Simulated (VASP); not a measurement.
# Al (Im-3m) in VASP: a series of runs, part 2 of 2

VASP 6.6.1. Earlier steps stand in the parts before.

## (3) Relaxation of cell and atoms, PBE

File INCAR:

```
PREC = Accurate
ENCUT = 600
EDIFF = 1E-6
ISMEAR = 0
SIGMA = 0.1
LREAL = False
LASPH = True
NELM = 60
ALGO = Normal
ISIF = 3
LWAVE = False
LCHARG = False
GGA = PE
IBRION = 2
NSW = 80
EDIFFG = -0.015
```

File KPOINTS:

```
Automatic mesh
0
Gamma
  8 8 8
```

File POSCAR:

```
Al
1.0
   -3.2341004139      3.2341004139      3.2341004139
    3.2341004139     -3.2341004139      3.2341004139
    3.2341004139      3.2341004139     -3.2341004139
Al
8
Direct
    0.0000000000      0.0000000000      0.0000000000
    0.5000000000      0.5000000000      0.0000000000
    0.5000000000      0.0000000000      0.5000000000
    0.0000000000      0.5000000000      0.5000000000
    0.5000000000      0.5000000000      0.5000000000
    0.0000000000      0.0000000000      0.5000000000
    0.0000000000      0.5000000000      0.0000000000
    0.5000000000      0.0000000000      0.0000000000
```

Potentials or basis: VASP PAW PBE potentials, release 64 (Al).

The run is started by

```bash
$ cat potpaw_PBE.64/Al/POTCAR > POTCAR
$ mpirun -np 1 vasp_std > vasp.out
```

OUTCAR:

```text
PREC = Accurate
   ENCUT = 600
   EDIFF = 1E-6
   ISMEAR = 0
   LREAL = False
   LASPH = True
   NELM = 60
   ISIF = 3
   GGA = PE
   IBRION = 2
   NSW = 80
   EDIFFG = -0.015

 ion  position               nearest neighbor table
   1  0.000  0.000  0.000-   5 2.80   6 2.80   7 2.80   8 2.80   6 2.80   7 2.80   8 2.80   5 2.80
                             4 3.23   4 3.23   2 3.23   3 3.23   2 3.23   3 3.23
   2  0.500  0.500  0.000-   5 2.80   6 2.80   7 2.80   8 2.80   5 2.80   8 2.80   7 2.80   6 2.80
                             4 3.23   3 3.23   1 3.23   4 3.23   1 3.23   3 3.23
   3  0.500  0.000  0.500-   5 2.80   6 2.80   7 2.80   8 2.80   8 2.80   5 2.80   6 2.80   7 2.80
                             4 3.23   2 3.23   1 3.23   1 3.23   4 3.23   2 3.23
   4  0.000  0.500  0.500-   5 2.80   6 2.80   7 2.80   8 2.80   7 2.80   6 2.80   5 2.80   8 2.80
                             3 3.23   1 3.23   1 3.23   2 3.23   3 3.23   2 3.23
   5  0.500  0.500  0.500-   1 2.80   2 2.80   3 2.80   4 2.80   2 2.80   3 2.80   4 2.80   1 2.80
                             7 3.23   8 3.23   8 3.23   7 3.23   6 3.23   6 3.23
   6  0.000  0.000  0.500-   1 2.80   2 2.80   3 2.80   4 2.80   1 2.80   4 2.80   3 2.80   2 2.80
                             7 3.23   7 3.23   8 3.23   8 3.23   5 3.23   5 3.23
   7  0.000  0.500  0.000-   1 2.80   2 2.80   3 2.80   4 2.80   4 2.80   1 2.80   2 2.80   3 2.80
                             6 3.23   6 3.23   8 3.23   5 3.23   8 3.23   5 3.23
   8  0.500  0.000  0.000-   1 2.80   2 2.80   3 2.80   4 2.80   3 2.80   2 2.80   1 2.80   4 2.80
                             6 3.23   5 3.23   7 3.23   6 3.23   7 3.23   5 3.23
[... 6 lines left out ...]
 A1 = (  -3.2341004139,   3.2341004139,   3.2341004139)
 A2 = (   3.2341004139,  -3.2341004139,   3.2341004139)
 A3 = (   3.2341004139,   3.2341004139,  -3.2341004139)

Analysis of symmetry for initial positions (statically):
=====================================================================
 Subroutine PRICEL returns following result:

  LATTYP: Found a body centered cubic cell.
 ALAT       =     3.2341004139

  Lattice vectors:

 A1 = (  -1.6170502069,   1.6170502069,   1.6170502069)
 A2 = (   1.6170502069,  -1.6170502069,   1.6170502069)
 A3 = (   1.6170502069,   1.6170502069,  -1.6170502069)

   8 primitive cells build up your supercell.

 Routine SETGRP: Setting up the symmetry group for a
 body centered cubic supercell.

 Subroutine GETGRP returns: Found 48 space group operations
 (whereof 48 operations were pure point group operations)
 out of a pool of 48 trial point group operations.

The static configuration has the point symmetry O_h .

Analysis of symmetry for dynamics (positions and initial velocities):
=====================================================================
 Subroutine PRICEL returns following result:

  LATTYP: Found a body centered cubic cell.
 ALAT       =     3.2341004139

  Lattice vectors:

 A1 = (  -1.6170502069,   1.6170502069,   1.6170502069)
 A2 = (   1.6170502069,  -1.6170502069,   1.6170502069)
 A3 = (   1.6170502069,   1.6170502069,  -1.6170502069)

   8 primitive cells build up your supercell.

 Routine SETGRP: Setting up the symmetry group for a
 body centered cubic supercell.

[... 83 lines left out ...]
 [... further k-points ...]
   k-points           NKPTS =     29   k-points in BZ     NKDIM =     29   number of bands    NBANDS=     17
   number of dos      NEDOS =    301   number of ions     NIONS =      8
   total plane-waves  NPLWV = 110592
   dimension x,y,z NGX =    48 NGY =   48 NGZ =   48
   dimension x,y,z NGXF=    96 NGYF=   96 NGZF=   96
   ions per type =               8
   NGX,Y,Z   is equivalent  to a cutoff of  14.25, 14.25, 14.25 a.u.
   NGXF,Y,Z  is equivalent  to a cutoff of  28.49, 28.49, 28.49 a.u.
 SYSTEM =  unknown system
   PREC   = accura    normal or accurate (medium, high low for compatibility)
   ISTART =      0    job   : 0-new  1-cont  2-samecut
   ICHARG =      2    charge: 1-file 2-atom 10-const
   ISPIN  =      1    spin polarized calculation?
   LNONCOLLINEAR =      F non collinear calculations
   LSORBIT =      F    spin-orbit coupling
   LASPH  =      T    aspherical Exc in radial PAW
   ENCUT  =  600.0 eV  44.10 Ry    6.64 a.u.  11.19 11.19 11.19*2*pi/ulx,y,z
   NELM   =     60;   NELMIN=  2; NELMDL= -5     # of ELM steps
   EDIFF  = 0.1E-05   stopping-criterion for ELM
   LREAL  =      F    real-space projection
   EDIFFG = -.1E-01   stopping-criterion for IOM
   NSW    =     80    number of steps for IOM
   IBRION =      2    ionic relax: 0-MD 1-quasi-New 2-CG
   NFREE  =      1    steps in history (QN), initial steepest desc. (CG)
   ISIF   =      3    stress and relaxation
   ISYM   =      2    0-nonsym 1-usesym 2-fastsym
   POTIM  = 0.5000    time-step for ionic-motion
   TEBEG  =    0.0;   TEEND  =   0.0 temperature during run
   PSTRESS=    0.0 pullay stress
   NELECT =      24.0000    total number of electrons
   NUPDOWN=      -1.0000    fix difference up-down
   EMIN   =  10.00;   EMAX   =-10.00  energy-range for DOS
   EFERMI =   0.00;   METHOD = LEGACY
   ISMEAR =     0;   SIGMA  =   0.10  broadening in eV -4-tet -1-fermi 0-gaus
   EFERMI_NEDOS =   21; number of points for ismear=-14 and -15
   IALGO  =     38    algorithm
   IMIX   =      4    mixing-type and parameters
     AMIX     =   0.40;   BMIX     =  1.00
     AMIX_MAG =   1.60;   BMIX_MAG =  1.00
  volume/ion in A,a.u.               =      16.91       114.14
  Fermi-wavevector in a.u.,A,eV,Ry     =   0.919825  1.738217 11.511584  0.846078
  Thomas-Fermi vector in A             =   2.045062
   LORBIT       =      0    0 simple, 1 ext, 2 COOP (PROOUT), +10 PAW based schemes
   GGA     = PE    functional components
   LHFCALC =     F    Hartree Fock is set to
   AEXX    =    0.0000 exact exchange contribution
   IVDW    =     0    specifies the selected vdW correction
   LEPSILON=     F    determine dielectric tensor
   LRPA    =     F    only Hartree local field effects (RPA)
 conjugate gradient relaxation of ions
 non-spin polarized calculation
 Gauss-broadening in eV      SIGMA  =   0.10
  energy-cutoff  :      600.00
  volume of cell :      135.31
 maximum number of plane-waves:      4553
 NGX is ok and might be reduce to    48
   NGX = 23   NGY = 23   NGZ = 23

 number of electron      24.0000000 magnetization

 Free energy of the ion-electron system (eV)
  ---------------------------------------------------
  ext. energy  EPLUGINS =         0.00000000
  ---------------------------------------------------
  free energy    TOTEN  =       -29.17336889 eV

  energy without entropy =      -29.14522381  energy(sigma->0) =      -29.15929635

 E-fermi :   7.7439     XC(G=0): -10.1118

 val. band max:        7.7382576605   @ k =   0.5000   0.5000   0.1250
 cond. band min:       7.7474940601   @ k =   0.2500   0.1250   0.0000
 fundamental gap:      0.0092363996
 Fermi energy:         7.7439279782

 k-point     1 :       0.0000    0.0000    0.0000
  band No.  band energies     occupation
      1      -3.2153      2.00000
      2       3.5190      2.00000
      3       3.5190      2.00000
      4       3.5190      2.00000
      5       3.5190      2.00000
      6       3.5190      2.00000
[... 457 lines left out ...]
      4       0.8232      2.00000
      5       1.6816      2.00000
      6       3.3823      2.00000
[... 9 lines left out ...]
     16       9.8831      0.00000
     17      10.0407      0.00000

 [... further k-points ...]

------------------------ aborting loop because EDIFF is reached ----------------------------------------

  FORCE on cell =-STRESS in cart. coord.  units (eV):
  Direction    XX          YY          ZZ          XY          YZ          ZX
  --------------------------------------------------------------------------------------
  -------------------------------------------------------------------------------------
  Total        0.0572610      0.0572610      0.0572610      0.0000000     -0.0000000      0.0000000
  in kB        0.6780299      0.6780299      0.6780299      0.0000000     -0.0000000      0.0000000
  external PRESSURE =       0.6780299 kB  Pullay stress =       0.0000000 kB

 VOLUME and BASIS-vectors are now :
 -----------------------------------------------------------------------------
  energy-cutoff  :      600.00
  volume of cell :      135.31
      direct lattice vectors                 reciprocal lattice vectors
    -3.234100414  3.234100414  3.234100414     0.000000000  0.154602497  0.154602497
     3.234100414 -3.234100414  3.234100414     0.154602497  0.000000000  0.154602497
     3.234100414  3.234100414 -3.234100414     0.154602497  0.154602497  0.000000000

 POSITION                                       TOTAL-FORCE (eV/Angst)
 -----------------------------------------------------------------------------------
      0.00000      0.00000      0.00000         0.000000     -0.000000      0.000000
      0.00000      0.00000      3.23410         0.000000     -0.000000     -0.000000
      0.00000      3.23410      0.00000        -0.000000      0.000000     -0.000000
      3.23410      0.00000      0.00000        -0.000000      0.000000     -0.000000
      1.61705      1.61705      1.61705        -0.000000     -0.000000     -0.000000
      1.61705      1.61705     -1.61705        -0.000000      0.000000      0.000000
      1.61705     -1.61705      1.61705         0.000000      0.000000      0.000000
     -1.61705      1.61705      1.61705         0.000000     -0.000000      0.000000
 -----------------------------------------------------------------------------------
    total drift:                               -0.000000     -0.000000      0.000000

  FREE ENERGIE OF THE ION-ELECTRON SYSTEM (eV)
  ---------------------------------------------------
  free  energy   TOTEN  =       -29.1733688869 eV

  energy  without entropy=      -29.1452238130  energy(sigma->0) =      -29.15929635

 reached required accuracy - stopping structural energy minimisation
```

It took 53 s on 1 thread of Intel Xeon 6975P-C (Granite Rapids), shared host; peak memory 0.31 GiB.

Results:

```
Free energy             : -29.1734 eV
Pressure after relaxing : 0.1 GPa
Band gap on the k mesh  : zero (band 12 reaches 9.22 eV, above the bottom of band 13 at 3.91 eV)
```

Final structure:
```yaml
crystal:
  lattice:
    - [-3.23410, 3.23410, 3.23410]
    - [3.23410, -3.23410, 3.23410]
    - [3.23410, 3.23410, -3.23410]
  atoms:
    - { symbol: Al, position: [0.00000, 0.00000, 0.00000] }
    - { symbol: Al, position: [0.50000, 0.50000, 0.00000] }
    - { symbol: Al, position: [0.50000, 0.00000, 0.50000] }
    - { symbol: Al, position: [0.00000, 0.50000, 0.50000] }
    - { symbol: Al, position: [0.50000, 0.50000, 0.50000] }
    - { symbol: Al, position: [0.00000, 0.00000, 0.50000] }
    - { symbol: Al, position: [0.00000, 0.50000, 0.00000] }
    - { symbol: Al, position: [0.50000, 0.00000, 0.00000] }
```

Levels at points of the mesh, in eV from the Fermi level:
```csv
k point,band 8,band 9,band 10,band 11,band 12,band 13,band 14,band 15,band 16,band 17
"(0.00, 0.00, 0.00)",-3.83,-3.83,-3.83,-3.83,-3.83,-3.83,1.83,1.83,1.83,3.03
"(0.50, 0.00, 0.00)",-2.58,-2.13,-2.13,0.71,0.71,0.71,0.71,1.29,1.29,1.29
"(0.50, 0.50, 0.50)",-0.93,-0.93,-0.93,-0.93,-0.93,0.26,0.26,4.94,4.94,4.94
```

Caveat: the relaxation stopped at its first step, so nothing moved.
